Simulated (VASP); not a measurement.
# LiTbBr3 (P6/mmm) in VASP: relaxation of cell and atoms with PBE

Aim: the relaxation of cell and atoms of LiTbBr3 with PBE.

Program: VASP 6.6.1. These are calculated values, not measurements. Logs are shortened: lines on timing, memory, paths and dates and some standing lists are left out, and cuts for length are marked.

### Step 1. The cell of the first run

Symmetry: P6/mmm, No. 191, hexagonal system. The conventional cell has a = 6.344 Å, b = 6.344 Å, c = 5.357 Å, α = 90.00°, β = 90.00°, γ = 120.00°. Within 3.5 Å of Li (site symmetry 6/mmm) lie 2 Tb at 2.68 Å and 6 Br at 3.17 Å. Within 3.5 Å of Tb (site symmetry 6/mmm) lie 2 Li at 2.68 Å. Br (site symmetry mmm) has 4 Br at 3.17 Å and 2 Li at 3.17 Å and 4 Tb at 4.15 Å within 4.2 Å.

The cell was generated, and may not be a known phase.

### Step 2. Relaxation of cell and atoms, PBE

The input, INCAR:

```
SYSTEM = LiTbBr3
ALGO     = Normal         ! electronic algorithm
EDIFF    = 1E-7           ! SCF threshold, eV
EDIFFG   = -0.01          ! ionic threshold
ENCUT    = 750            ! plane-wave cutoff, eV
GGA      = PE             ! functional
GGA_COMPAT= .FALSE.      
IBRION   = 2              ! ionic algorithm
ISIF     = 3              ! what is computed and relaxed
ISMEAR   = 0              ! smearing method
LASPH    = .TRUE.         ! aspherical terms in the spheres
LCHARG   = .FALSE.        ! write CHGCAR
LMAXMIX  = 6              ! l up to which the mixer works
LREAL    = .FALSE.        ! projectors in reciprocal space
LWAVE    = .FALSE.        ! write WAVECAR
NELM     = 200            ! most SCF steps
NELMIN   = 4            
NSW      = 100            ! ionic steps
PREC     = Accurate       ! precision mode
SIGMA    = 0.1            ! smearing width, eV
```

The input, KPOINTS:

```
k-points
0
G
  6 6 8
  0 0 0
```

The input, POSCAR:

```
LiTbBr3
1.0
    6.3436467847      0.0000000000      0.0000000000
   -3.1718233923      5.4937592682      0.0000000000
    0.0000000000      0.0000000000      5.3574663941
Li Tb Br
1 1 3
Direct
    0.0000000000      0.0000000000      0.0000000000
    0.0000000000      0.0000000000      0.5000000000
    0.5000000000      0.0000000000      0.0000000000
    0.0000000000      0.5000000000      0.0000000000
    0.5000000000      0.5000000000      0.0000000000
```

Potentials or basis: VASP PAW PBE potentials, release 64 (Li_sv, Tb_3, Br), 4f in core.

Launch:

```console
$ cat potpaw_PBE.64/Li_sv/POTCAR potpaw_PBE.64/Tb_3/POTCAR potpaw_PBE.64/Br/POTCAR > POTCAR
$ mpirun -np 1 vasp_std > vasp.out
```

OUTCAR:

```text
SYSTEM = LiTbBr3
   EDIFF = 1E-7
   EDIFFG = -0.01
   ENCUT = 750
   GGA = PE
   IBRION = 2
   ISIF = 3
   ISMEAR = 0
   LASPH = .TRUE.
   LREAL = .FALSE.
   NELM = 200
   NELMIN = 4
   NSW = 100
   PREC = Accurate

 ion  position               nearest neighbor table
   1  0.000  0.000  0.000-   2 2.68   2 2.68
   2  0.000  0.000  0.500-   1 2.68   1 2.68
   3  0.500  0.000  0.000-
   4  0.000  0.500  0.000-
   5  0.500  0.500  0.000-

  LATTYP: Found a hexagonal cell.
 ALAT       =     6.3436467847
 C/A-ratio  =     0.8445404632

  Lattice vectors:

 A1 = (   6.3436467847,   0.0000000000,   0.0000000000)
 A2 = (  -3.1718233923,   5.4937592682,   0.0000000000)
 A3 = (   0.0000000000,   0.0000000000,   5.3574663941)

Analysis of symmetry for initial positions (statically):
=====================================================================
 Subroutine PRICEL returns:
 Original cell was already a primitive cell.

 Routine SETGRP: Setting up the symmetry group for a
 hexagonal supercell.

 Subroutine GETGRP returns: Found 24 space group operations
 (whereof 24 operations were pure point group operations)
 out of a pool of 24 trial point group operations.

The static configuration has the point symmetry D_6h.

Analysis of symmetry for dynamics (positions and initial velocities):
=====================================================================
 Subroutine PRICEL returns:
 Original cell was already a primitive cell.

 Routine SETGRP: Setting up the symmetry group for a
 hexagonal supercell.

 Subroutine GETGRP returns: Found 24 space group operations
 (whereof 24 operations were pure point group operations)
 out of a pool of 24 trial point group operations.

The dynamic configuration has the point symmetry D_6h.

 Subroutine INISYM returns: Found 24 space group operations
 (whereof 24 operations are pure point group operations),
 and found     1 'primitive' translations

----------------------------------------------------------------------------------------

                                     Primitive cell

  volume of cell :     186.7102

  direct lattice vectors                    reciprocal lattice vectors
     6.343646785  0.000000000  0.000000000     0.157638033  0.091012361  0.000000000
    -3.171823392  5.493759268  0.000000000     0.000000000  0.182024721  0.000000000
     0.000000000  0.000000000  5.357466394     0.000000000  0.000000000  0.186655394

  length of vectors
     6.343646785  6.343646785  5.357466394     0.182024721  0.182024721  0.186655394

  position of ions in fractional coordinates (direct lattice)
     0.000000000  0.000000000  0.000000000
     0.000000000  0.000000000  0.500000000
     0.500000000  0.000000000  0.000000000
     0.000000000  0.500000000  0.000000000
     0.500000000  0.500000000  0.000000000

  ion indices of the primitive-cell ions
   primitive index   ion index
                 1           1
                 2           2
                 3           3
                 4           4
                 5           5

----------------------------------------------------------------------------------------

 KPOINTS: k-points

Automatic generation of k-mesh.
 Grid dimensions read from file:
 generate k-points for:    6    6    8

 Generating k-lattice:

  Cartesian coordinates                     Fractional coordinates (reciprocal lattice)
     0.026273005  0.015168727  0.000000000     0.166666667  0.000000000  0.000000000
     0.000000000  0.030337454  0.000000000     0.000000000  0.166666667  0.000000000
     0.000000000  0.000000000  0.023331924     0.000000000  0.000000000  0.125000000

  Length of vectors
     0.030337454  0.030337454  0.023331924

  Shift w.r.t. Gamma in fractional coordinates (k-lattice)
     0.000000000  0.000000000  0.000000000

 Subroutine IBZKPT returns following result:
 ===========================================

 Found     35 irreducible k-points:

 Following reciprocal coordinates:
            Coordinates               Weight
  0.000000  0.000000  0.000000      1.000000
  0.166667  0.000000  0.000000      6.000000
  0.333333  0.000000  0.000000      6.000000
  0.500000 -0.000000  0.000000      3.000000
  0.166667  0.166667  0.000000      6.000000
  0.333333  0.166667  0.000000     12.000000
[... 16 lines left out ...]
  0.166667  0.000000  0.375000     12.000000
  0.333333  0.000000  0.375000     12.000000
 [... further k-points ...]
   k-points           NKPTS =     35   k-points in BZ     NKDIM =     35   number of bands    NBANDS=     20
   number of dos      NEDOS =    301   number of ions     NIONS =      5
   total plane-waves  NPLWV = 172800
   dimension x,y,z NGX =    60 NGY =   60 NGZ =   48
   dimension x,y,z NGXF=   120 NGYF=  120 NGZF=   96
   ions per type =               1   1   3
   NGX,Y,Z   is equivalent  to a cutoff of  15.72, 15.72, 14.89 a.u.
   NGXF,Y,Z  is equivalent  to a cutoff of  31.45, 31.45, 29.79 a.u.
 SYSTEM =  LiTbBr3
   PREC   = accura    normal or accurate (medium, high low for compatibility)
   ISTART =      0    job   : 0-new  1-cont  2-samecut
   ICHARG =      2    charge: 1-file 2-atom 10-const
   ISPIN  =      1    spin polarized calculation?
   LNONCOLLINEAR =      F non collinear calculations
   LSORBIT =      F    spin-orbit coupling
   LASPH  =      T    aspherical Exc in radial PAW
   ENCUT  =  750.0 eV  55.12 Ry    7.42 a.u.  14.17 14.17 11.96*2*pi/ulx,y,z
   NELM   =    200;   NELMIN=  4; NELMDL= -5     # of ELM steps
   EDIFF  = 0.1E-06   stopping-criterion for ELM
   LREAL  =      F    real-space projection
   EDIFFG = -.1E-01   stopping-criterion for IOM
   NSW    =    100    number of steps for IOM
   IBRION =      2    ionic relax: 0-MD 1-quasi-New 2-CG
   NFREE  =      1    steps in history (QN), initial steepest desc. (CG)
   ISIF   =      3    stress and relaxation
   ISYM   =      2    0-nonsym 1-usesym 2-fastsym
   POTIM  = 0.5000    time-step for ionic-motion
   TEBEG  =    0.0;   TEEND  =   0.0 temperature during run
   PSTRESS=    0.0 pullay stress
   NELECT =      33.0000    total number of electrons
   NUPDOWN=      -1.0000    fix difference up-down
   EMIN   =  10.00;   EMAX   =-10.00  energy-range for DOS
   EFERMI =   0.00;   METHOD = LEGACY
   ISMEAR =     0;   SIGMA  =   0.10  broadening in eV -4-tet -1-fermi 0-gaus
   EFERMI_NEDOS =   21; number of points for ismear=-14 and -15
   IALGO  =     38    algorithm
   IMIX   =      4    mixing-type and parameters
     AMIX     =   0.40;   BMIX     =  1.00
     AMIX_MAG =   1.60;   BMIX_MAG =  1.00
  volume/ion in A,a.u.               =      37.34       252.00
  Fermi-wavevector in a.u.,A,eV,Ry     =   0.918735  1.736157 11.484316  0.844073
  Thomas-Fermi vector in A             =   2.043850
   LORBIT       =      0    0 simple, 1 ext, 2 COOP (PROOUT), +10 PAW based schemes
   GGA     = PE    functional components
   LHFCALC =     F    Hartree Fock is set to
   AEXX    =    0.0000 exact exchange contribution
   IVDW    =     0    specifies the selected vdW correction
   LEPSILON=     F    determine dielectric tensor
   LRPA    =     F    only Hartree local field effects (RPA)
 conjugate gradient relaxation of ions
 non-spin polarized calculation
 Gauss-broadening in eV      SIGMA  =   0.10
  energy-cutoff  :      750.00
  volume of cell :      186.71
 maximum number of plane-waves:      8742
 NGX is ok and might be reduce to    60
   NGX = 29   NGY = 29   NGZ = 23

--------------------------------------- Ionic step        1  -------------------------------------------

 number of electron      32.9999995 magnetization

 Free energy of the ion-electron system (eV)
  ---------------------------------------------------
  ext. energy  EPLUGINS =         0.00000000
  ---------------------------------------------------
  free energy    TOTEN  =       -10.38752398 eV

  energy without entropy =      -10.36111087  energy(sigma->0) =      -10.37431742

------------------------ aborting loop because EDIFF is reached ----------------------------------------

  FORCE on cell =-STRESS in cart. coord.  units (eV):
  Direction    XX          YY          ZZ          XY          YZ          ZX
  --------------------------------------------------------------------------------------
  -------------------------------------------------------------------------------------
  Total        0.0779225      0.0779225      0.2824201      0.0000000     -0.0000000     -0.0000000
  in kB        0.6686599      0.6686599      2.4234729      0.0000000     -0.0000000     -0.0000000
  external PRESSURE =       1.2535976 kB  Pullay stress =       0.0000000 kB
[... 102 lines left out ...]
  energy  without entropy=      -10.3627635268  energy(sigma->0) =      -10.37577389

--------------------------------------- Ionic step        4  -------------------------------------------

 number of electron      32.9999997 magnetization

 Free energy of the ion-electron system (eV)
  ---------------------------------------------------
  ext. energy  EPLUGINS =         0.00000000
  ---------------------------------------------------
  free energy    TOTEN  =       -10.38880209 eV

  energy without entropy =      -10.36283890  energy(sigma->0) =      -10.37582050

 E-fermi :   0.8530     XC(G=0):  -7.2431

 val. band max:        0.8389479415   @ k =   0.5000  -0.0000   0.1250
 cond. band min:       0.8679990807   @ k =   0.5000  -0.0000   0.0000
 fundamental gap:      0.0290511392
 Fermi energy:         0.8529570937

 k-point     1 :       0.0000    0.0000    0.0000
  band No.  band energies     occupation
      1     -45.6687      2.00000
      2     -24.7507      2.00000
      3     -24.7507      2.00000
      4     -24.2822      2.00000
      5     -14.2100      2.00000
      6     -13.1102      2.00000
[... 12 lines left out ...]
     19       1.3224      0.00000
[... 513 lines left out ...]
      4     -24.2768      2.00000
      5     -14.0016      2.00000
      6     -13.3804      2.00000
[... 12 lines left out ...]
     19       1.4556      0.00000
     20       1.4915      0.00000

 [... further k-points ...]

------------------------ aborting loop because EDIFF is reached ----------------------------------------

  FORCE on cell =-STRESS in cart. coord.  units (eV):
  Direction    XX          YY          ZZ          XY          YZ          ZX
  --------------------------------------------------------------------------------------
  -------------------------------------------------------------------------------------
  Total       -0.0361352     -0.0361352      0.0201870     -0.0000000     -0.0000000      0.0000000
  in kB       -0.3063466     -0.3063466      0.1711405     -0.0000000     -0.0000000      0.0000000
  external PRESSURE =      -0.1471842 kB  Pullay stress =       0.0000000 kB
[... 20 lines left out ...]
  FREE ENERGIE OF THE ION-ELECTRON SYSTEM (eV)
  ---------------------------------------------------
  free  energy   TOTEN  =       -10.3888020937 eV

  energy  without entropy=      -10.3628389031  energy(sigma->0) =      -10.37582050

 reached required accuracy - stopping structural energy minimisation
```

Run time: 15 min. Hardware: 1 thread of AMD EPYC 7R43 (Zen 3), shared host; peak memory 0.58 GiB.

Results:

* Free energy: -10.3888 eV
* Relaxed volume: 37.80 Å³/atom
* Relaxed cell: a = 6.357 Å, b = 6.357 Å, c = 5.399 Å, α = 90.00°, β = 90.00°, γ = 120.00°
* Space group after relaxing (to 0.1 Å): P6/mmm (No. 191)
* Energy gained by relaxing: 0.3 meV/atom
* Ionic steps: 4
* Pressure after relaxing: 0.0 GPa
* Band gap on the k mesh: zero (an odd number of electrons rules out a gap without spin polarisation)

The path:
```csv
step,energy change (eV),largest force (eV/Å),pressure (GPa),volume (Å³)
1,0.0000,0.0000,0.13,186.71
2,-0.0007,0.0000,0.08,187.50
3,-0.0013,0.0000,0.00,188.72
4,-0.0013,0.0000,-0.01,188.99
```

Final structure:
```xyz
5
Lattice="6.3573 0.0000 0.0000 -3.1787 5.5056 0.0000 0.0000 0.0000 5.3994" Properties=species:S:1:pos:R:3 pbc="T T T"
Li    0.0000    0.0000    0.0000
Tb    0.0000    0.0000    2.6997
Br    3.1787    0.0000    0.0000
Br   -1.5893    2.7528    0.0000
Br    1.5893    2.7528    0.0000
```

Caveat: spin-orbit coupling is left out, which moves the levels of the heavy elements; the 4f electrons are frozen in the core, so they carry no moment and show no levels; an odd number of electrons without spin polarisation forces a metal; a magnetic or distorted state may lie lower; the run has no spin polarisation.

The gap in the log of VASP goes by the Fermi energy; the results here count the filled bands.